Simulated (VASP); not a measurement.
# NiO (Fm-3m) in VASP: single point with PBE+U

Aim: the single point of NiO with PBE+U.

Program: VASP 6.6.1. These are calculated values, not measurements. Logs are shortened: lines on timing, memory, paths and dates and some standing lists are left out, and cuts for length are marked.

### Step 1. The cell of the first run

Symmetry: Fm-3m, No. 225, cubic system. Conventional cell: a = 4.180 Å, b = 4.180 Å, c = 4.180 Å, α = 90.00°, β = 90.00°, γ = 90.00°. Within 2.8 Å of Ni (site symmetry m-3m) lie 6 O at 2.09 Å. Within 2.8 Å of O (site symmetry m-3m) lie 6 Ni at 2.09 Å.

### Step 2. Single point, PBE+U, collinear spin, ferromagnetic start

The input, INCAR:

```
  PREC = Accurate
  ENCUT = 700
  EDIFF = 1E-6
  ISMEAR = 0
  SIGMA = 0.05
  LREAL = False
  LASPH = True
  NELM = 200
  ALGO = Normal
  ISIF = 2
  LWAVE = False
  LCHARG = False
  ISPIN = 2
  MAGMOM = 2 2 0 0
  LORBIT = 11
  LMAXMIX = 4
  LDAU = True
  LDAUTYPE = 2
  LDAUL = 2 -1
  LDAUU = 5.8 0
  LDAUJ = 0 0
  LDAUPRINT = 1
  GGA = PE
  NBANDS = 36
  GGA_COMPAT = False
```

The input, KPOINTS:

```
regular mesh
0
Gamma
  8 8 8
```

The input, POSCAR:

```
NiO
1.0
    4.1800000000      2.0900000000      2.0900000000
    2.0900000000      4.1800000000      2.0900000000
    2.0900000000      2.0900000000      4.1800000000
Ni O
2 2
Direct
    0.2500000000      0.2500000000      0.2500000000
    0.7500000000      0.7500000000      0.7500000000
    0.0000000000      0.0000000000      0.0000000000
    0.5000000000      0.5000000000      0.5000000000
```

Potentials or basis: VASP PAW PBE potentials, release 64 (Ni_sv_GW, O).

The run is started by

```bash
> cat potpaw_PBE.64/Ni_sv_GW/POTCAR potpaw_PBE.64/O/POTCAR > POTCAR
> mpirun -np 1 vasp_std > vasp.out
```

OUTCAR:

```text
PREC = Accurate
   ENCUT = 700
   EDIFF = 1E-6
   ISMEAR = 0
   LREAL = False
   LASPH = True
   NELM = 200
   ISIF = 2
   ISPIN = 2
   LORBIT = 11
   GGA = PE

 ion  position               nearest neighbor table
   1  0.250  0.250  0.250-   3 2.09   3 2.09   3 2.09   4 2.09   4 2.09   4 2.09
   2  0.750  0.750  0.750-   4 2.09   4 2.09   4 2.09   3 2.09   3 2.09   3 2.09
   3  0.000  0.000  0.000-   2 2.09   2 2.09   2 2.09   1 2.09   1 2.09   1 2.09
   4  0.500  0.500  0.500-   1 2.09   1 2.09   1 2.09   2 2.09   2 2.09   2 2.09

  LATTYP: Found a trigonal (rhomboedric) cell.
 ALAT       =     5.1194335624
 COS(alpha) =     0.8333333333

  Lattice vectors:

 A1 = (   4.1800000000,   2.0900000000,   2.0900000000)
 A2 = (   2.0900000000,   4.1800000000,   2.0900000000)
 A3 = (   2.0900000000,   2.0900000000,   4.1800000000)

Analysis of symmetry for initial positions (statically):
=====================================================================
 Subroutine PRICEL returns following result:

  LATTYP: Found a face centered cubic cell.
 ALAT       =     4.1800000000
[... 12 lines left out ...]
 Subroutine GETGRP returns: Found 12 space group operations
 (whereof 12 operations were pure point group operations)
 out of a pool of 12 trial point group operations.

The static configuration has the point symmetry D_3d.

Analysis of symmetry for dynamics (positions and initial velocities):
=====================================================================
 Subroutine PRICEL returns following result:

  LATTYP: Found a face centered cubic cell.
 ALAT       =     4.1800000000
[... 12 lines left out ...]
 Subroutine GETGRP returns: Found 12 space group operations
 (whereof 12 operations were pure point group operations)
 out of a pool of 12 trial point group operations.

The dynamic configuration has the point symmetry D_3d.

Analysis of structural, dynamic, and magnetic symmetry:
=====================================================================
 Subroutine PRICEL returns following result:

  LATTYP: Found a face centered cubic cell.
 ALAT       =     4.1800000000
[... 12 lines left out ...]
 Subroutine GETGRP returns: Found 12 space group operations
 (whereof 12 operations were pure point group operations)
 out of a pool of 12 trial point group operations.

The overall configuration has the point symmetry D_3d.

 Subroutine INISYM returns: Found 12 space group operations
 (whereof 12 operations are pure point group operations),
 and found     2 'primitive' translations

----------------------------------------------------------------------------------------

                                     Primitive cell

  volume of cell :      18.2587

  direct lattice vectors                    reciprocal lattice vectors
     0.000000000 -2.090000000  2.090000000     0.239234450 -0.239234450  0.239234450
    -2.090000000  0.000000000  2.090000000    -0.239234450  0.239234450  0.239234450
    -2.090000000 -2.090000000  0.000000000    -0.239234450 -0.239234450 -0.239234450

  length of vectors
     2.955706345  2.955706345  2.955706345     0.414366222  0.414366222  0.414366222

  position of ions in fractional coordinates (direct lattice)
     0.500000000  0.500000000  0.500000000
     0.000000000  0.000000000  0.000000000

  ion indices of the primitive-cell ions
   primitive index   ion index
                 1           1
                 2           3

----------------------------------------------------------------------------------------

 KPOINTS: regular mesh

Automatic generation of k-mesh.
 Grid dimensions read from file:
 generate k-points for:    8    8    8

 Generating k-lattice:

  Cartesian coordinates                     Fractional coordinates (reciprocal lattice)
     0.044856459 -0.014952153 -0.014952153     0.125000000  0.000000000  0.000000000
    -0.014952153  0.044856459 -0.014952153     0.000000000  0.125000000  0.000000000
    -0.014952153 -0.014952153  0.044856459     0.000000000  0.000000000  0.125000000

  Length of vectors
[... 79 lines left out ...]
   LORBIT       =     11    0 simple, 1 ext, 2 COOP (PROOUT), +10 PAW based schemes
 LDA+U is selected, type is set to LDAUTYPE =  2
   angular momentum for each species LDAUL =     2   -1
   U (eV)           for each species LDAUU =   5.8  0.0
   J (eV)           for each species LDAUJ =   0.0  0.0
   GGA     = PE    functional components
   LHFCALC =     F    Hartree Fock is set to
   AEXX    =    0.0000 exact exchange contribution
   IVDW    =     0    specifies the selected vdW correction
   LEPSILON=     F    determine dielectric tensor
   LRPA    =     F    only Hartree local field effects (RPA)
 spin polarized calculation
 Gauss-broadening in eV      SIGMA  =   0.05
  energy-cutoff  :      700.00
  volume of cell :       36.52
 maximum number of plane-waves:      1556
 NGX is ok and might be reduce to    48

atom =   1  type =  1  l = 2

 onsite density matrix

spin component  1

  0.9378  0.0000  0.0000  0.0000 -0.0000
  0.0000  0.9378 -0.0000  0.0000  0.0000
  0.0000 -0.0000  0.9693 -0.0000  0.0000
  0.0000  0.0000 -0.0000  0.9378 -0.0000
 -0.0000  0.0000  0.0000 -0.0000  0.9693

spin component  2

  0.9306  0.0000  0.0000  0.0000  0.0000
  0.0000  0.9306 -0.0000  0.0000  0.0000
  0.0000 -0.0000  0.0997 -0.0000  0.0000
  0.0000  0.0000 -0.0000  0.9306 -0.0000
  0.0000  0.0000  0.0000 -0.0000  0.0997

 occupancies and eigenvectors

  o =  0.0997  v =  0.0000  0.0000  0.0000  0.0000  0.0000 -0.0000  0.0000  1.0000  0.0000 -0.0092      0.0000  0.0000  0.0000  0.0000  0.0000  0.0000  0.0000  0.0000  0.0000  0.0000
  o =  0.0997  v =  0.0000  0.0000  0.0000  0.0000  0.0000  0.0000  0.0000 -0.0092 -0.0000 -1.0000      0.0000  0.0000  0.0000  0.0000  0.0000  0.0000  0.0000  0.0000  0.0000  0.0000
  o =  0.9306  v =  0.0000  0.0000  0.0000  0.0000  0.0000  0.7242 -0.6887  0.0000 -0.0355 -0.0000      0.0000  0.0000  0.0000  0.0000  0.0000  0.0000  0.0000  0.0000  0.0000  0.0000
  o =  0.9306  v =  0.0000  0.0000  0.0000  0.0000  0.0000 -0.3771 -0.4386 -0.0000  0.8157 -0.0000      0.0000  0.0000  0.0000  0.0000  0.0000  0.0000  0.0000  0.0000  0.0000  0.0000
  o =  0.9306  v =  0.0000  0.0000  0.0000  0.0000  0.0000 -0.5774 -0.5774 -0.0000 -0.5774  0.0000      0.0000  0.0000  0.0000  0.0000  0.0000  0.0000  0.0000  0.0000  0.0000  0.0000
  o =  0.9378  v =  0.8165 -0.4082 -0.0005 -0.4082  0.0000  0.0000  0.0000  0.0000  0.0000  0.0000      0.0000  0.0000  0.0000  0.0000  0.0000  0.0000  0.0000  0.0000  0.0000  0.0000
  o =  0.9378  v =  0.0000  0.7071 -0.0000 -0.7071 -0.0005  0.0000  0.0000  0.0000  0.0000  0.0000      0.0000  0.0000  0.0000  0.0000  0.0000  0.0000  0.0000  0.0000  0.0000  0.0000
  o =  0.9378  v =  0.5774  0.5774  0.0000  0.5774 -0.0000  0.0000  0.0000  0.0000  0.0000  0.0000      0.0000  0.0000  0.0000  0.0000  0.0000  0.0000  0.0000  0.0000  0.0000  0.0000
  o =  0.9693  v =  0.0000 -0.0003 -0.0000  0.0003 -1.0000  0.0000  0.0000  0.0000  0.0000  0.0000      0.0000  0.0000  0.0000  0.0000  0.0000  0.0000  0.0000  0.0000  0.0000  0.0000
  o =  0.9693  v = -0.0004  0.0002 -1.0000  0.0002  0.0000  0.0000  0.0000  0.0000  0.0000  0.0000      0.0000  0.0000  0.0000  0.0000  0.0000  0.0000  0.0000  0.0000  0.0000  0.0000

atom =   2  type =  1  l = 2

 onsite density matrix

spin component  1

  0.9378  0.0000  0.0000  0.0000  0.0000
  0.0000  0.9378 -0.0000  0.0000  0.0000
  0.0000 -0.0000  0.9693 -0.0000 -0.0000
  0.0000  0.0000 -0.0000  0.9378 -0.0000
  0.0000  0.0000 -0.0000 -0.0000  0.9693

spin component  2

  0.9306  0.0000  0.0000  0.0000 -0.0000
  0.0000  0.9306 -0.0000  0.0000  0.0000
  0.0000 -0.0000  0.0997 -0.0000 -0.0000
  0.0000  0.0000 -0.0000  0.9306 -0.0000
 -0.0000  0.0000 -0.0000 -0.0000  0.0997

 occupancies and eigenvectors

  o =  0.0997  v =  0.0000  0.0000  0.0000  0.0000  0.0000  0.0000 -0.0000 -1.0000 -0.0000 -0.0033      0.0000  0.0000  0.0000  0.0000  0.0000  0.0000  0.0000  0.0000  0.0000  0.0000
  o =  0.0997  v =  0.0000  0.0000  0.0000  0.0000  0.0000  0.0000 -0.0000 -0.0033  0.0000  1.0000      0.0000  0.0000  0.0000  0.0000  0.0000  0.0000  0.0000  0.0000  0.0000  0.0000
  o =  0.9306  v =  0.0000  0.0000  0.0000  0.0000  0.0000  0.1782  0.6010  0.0000 -0.7792  0.0001      0.0000  0.0000  0.0000  0.0000  0.0000  0.0000  0.0000  0.0000  0.0000  0.0000
  o =  0.9306  v =  0.0000  0.0000  0.0000  0.0000  0.0000  0.7968 -0.5527  0.0001 -0.2441 -0.0000      0.0000  0.0000  0.0000  0.0000  0.0000  0.0000  0.0000  0.0000  0.0000  0.0000
  o =  0.9306  v =  0.0000  0.0000  0.0000  0.0000  0.0000 -0.5774 -0.5774 -0.0000 -0.5774 -0.0000      0.0000  0.0000  0.0000  0.0000  0.0000  0.0000  0.0000  0.0000  0.0000  0.0000
  o =  0.9378  v =  0.8165 -0.4082 -0.0005 -0.4082 -0.0000  0.0000  0.0000  0.0000  0.0000  0.0000      0.0000  0.0000  0.0000  0.0000  0.0000  0.0000  0.0000  0.0000  0.0000  0.0000
  o =  0.9378  v =  0.0000 -0.7071  0.0000  0.7071  0.0005  0.0000  0.0000  0.0000  0.0000  0.0000      0.0000  0.0000  0.0000  0.0000  0.0000  0.0000  0.0000  0.0000  0.0000  0.0000
  o =  0.9378  v =  0.5774  0.5774  0.0000  0.5774  0.0000  0.0000  0.0000  0.0000  0.0000  0.0000      0.0000  0.0000  0.0000  0.0000  0.0000  0.0000  0.0000  0.0000  0.0000  0.0000
  o =  0.9693  v =  0.0000  0.0003 -0.0000 -0.0003  1.0000  0.0000  0.0000  0.0000  0.0000  0.0000      0.0000  0.0000  0.0000  0.0000  0.0000  0.0000  0.0000  0.0000  0.0000  0.0000
  o =  0.9693  v = -0.0004  0.0002 -1.0000  0.0002 -0.0000  0.0000  0.0000  0.0000  0.0000  0.0000      0.0000  0.0000  0.0000  0.0000  0.0000  0.0000  0.0000  0.0000  0.0000  0.0000

 number of electron      48.0000012 magnetization       3.9999818

 Free energy of the ion-electron system (eV)
  ---------------------------------------------------
  ext. energy  EPLUGINS =         0.00000000
  ---------------------------------------------------
  free energy    TOTEN  =       -20.69116023 eV

  energy without entropy =      -20.69116023  energy(sigma->0) =      -20.69116023

 E-fermi :   6.6189     XC(G=0): -12.9971

 val. band max:        6.2990633452   @ k =   0.0000   0.0000   0.0000
 cond. band min:       8.5772994410   @ k =   0.0000   0.0000   0.0000
 fundamental gap:      2.2782360958
 Fermi energy:         6.6189217155

 spin component 1

 k-point     1 :       0.0000    0.0000    0.0000
  band No.  band energies     occupation
      1     -97.7964      1.00000
      2     -97.7943      1.00000
      3     -58.2026      1.00000
      4     -58.1770      1.00000
      5     -58.1770      1.00000
      6     -58.1728      1.00000
[... 1865 lines left out ...]
     35      24.2281      0.00000
     36      29.3589      0.00000

 [... further k-points ...]

------------------------ aborting loop because EDIFF is reached ----------------------------------------

  FORCE on cell =-STRESS in cart. coord.  units (eV):
  Direction    XX          YY          ZZ          XY          YZ          ZX
  --------------------------------------------------------------------------------------
  -------------------------------------------------------------------------------------
  Total        2.2622950      2.2622950      2.2622950     -0.0020132     -0.0020132     -0.0020132
  in kB       99.2569581     99.2569581     99.2569581     -0.0883295     -0.0883295     -0.0883295
  external PRESSURE =      99.2569581 kB  Pullay stress =       0.0000000 kB

 VOLUME and BASIS-vectors are now :
 -----------------------------------------------------------------------------
  energy-cutoff  :      700.00
  volume of cell :       36.52
      direct lattice vectors                 reciprocal lattice vectors
     4.180000000  2.090000000  2.090000000     0.358851675 -0.119617225 -0.119617225
     2.090000000  4.180000000  2.090000000    -0.119617225  0.358851675 -0.119617225
     2.090000000  2.090000000  4.180000000    -0.119617225 -0.119617225  0.358851675

 POSITION                                       TOTAL-FORCE (eV/Angst)
 -----------------------------------------------------------------------------------
      2.09000      2.09000      2.09000        -0.000000      0.000000      0.000000
      6.27000      6.27000      6.27000        -0.000000      0.000000      0.000000
      0.00000      0.00000      0.00000         0.000000      0.000000      0.000000
      4.18000      4.18000      4.18000         0.000000     -0.000000     -0.000000
 -----------------------------------------------------------------------------------
    total drift:                                0.000000     -0.000000     -0.000000

  FREE ENERGIE OF THE ION-ELECTRON SYSTEM (eV)
  ---------------------------------------------------
  free  energy   TOTEN  =       -20.6911602347 eV

  energy  without entropy=      -20.6911602347  energy(sigma->0) =      -20.69116023

 total charge

# of ion       s       p       d       f       tot
--------------------------------------------------
    1        2.161   6.228   7.717   0.010  16.116
    2        2.161   6.228   7.717   0.010  16.116
    3        1.544   3.499   0.000   0.000   5.043
    4        1.544   3.499   0.000   0.000   5.043
--------------------------------------------------
tot          7.409  19.453  15.435   0.020  42.317

 magnetization (x)

# of ion       s       p       d       f       tot
--------------------------------------------------
    1        0.010   0.013   1.758   0.001   1.782
    2        0.010   0.013   1.758   0.001   1.782
    3        0.023   0.158   0.000   0.000   0.181
    4        0.023   0.158   0.000   0.000   0.181
--------------------------------------------------
tot          0.065   0.341   3.517   0.002   3.926
```

Wall time 15 min (1 thread of Intel Xeon Platinum 8259CL at 2.50GHz (Skylake/Cascade Lake), shared host); peak memory 0.55 GiB.

What came out:

```
Free energy                                           : -20.6912 eV
Pressure                                              : 9.9 GPa
Band gap on the k mesh                                : 2.28 eV
Net moment                                            : 4.00 μB per cell
Site moments                                          : Ni +1.78; O +0.18 μB
Valence electrons inside the program's atomic spheres : Ni 16.12; O 5.04
```

Eigenvalues of the final occupation matrices:
```tsv
site	spin	trace	eigenvalues
site 1 d	1	4.75	0.94 0.94 0.94 0.97 0.97
site 1 d	2	2.99	0.10 0.10 0.93 0.93 0.93
site 2 d	1	4.75	0.94 0.94 0.94 0.97 0.97
site 2 d	2	2.99	0.10 0.10 0.93 0.93 0.93
```

Caveat: the cell stands under pressure.
